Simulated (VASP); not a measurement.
Runs of VASP 6.6.1 on Zr3Si. The structure is that of space group Pm-3m (No. 221), or close to it. The cells are those of the table. 

```tsv
cell	gap on the mesh (eV)	pressure (GPa)
a = 4.257, b = 4.257, c = 4.342 Å, 4 atoms	none	-2.2
a = 4.257 Å, 4 atoms	none	0.1
a = 4.274 Å, 4 atoms	none	-1.3
a = 4.285 Å, 4 atoms	none	-2.2
a = 4.229 Å, 4 atoms	none	(a)
```

Alike in all rows: task single point; level PBEsol; potentials or basis VASP PAW PBE potentials, release 64 (Zr_sv, Si); no spin polarisation; k mesh 8 × 8 × 8; cutoff (eV) 520; smearing gaussian 0.05 eV.

Estimate the missing entries.

(a) 2.6.

Caveats: the PAW data sets were made with another functional, which shifts forces and pressure a little.

A k mesh can miss the band edges, and the runs leave out spin-orbit coupling on Zr.

A gap of «none» marks levels without a gap at the run's occupations.

Time and hardware: 5 timed runs behind this (PBEsol single point; inputs of 4 atoms) took 23 to 48 s of wall time each (median 24 s), on one MPI rank of Intel Xeon 6975P-C (Granite Rapids). Launch command: `mpirun -np 1 vasp_std > vasp.out`. The hosts were shared with other jobs.
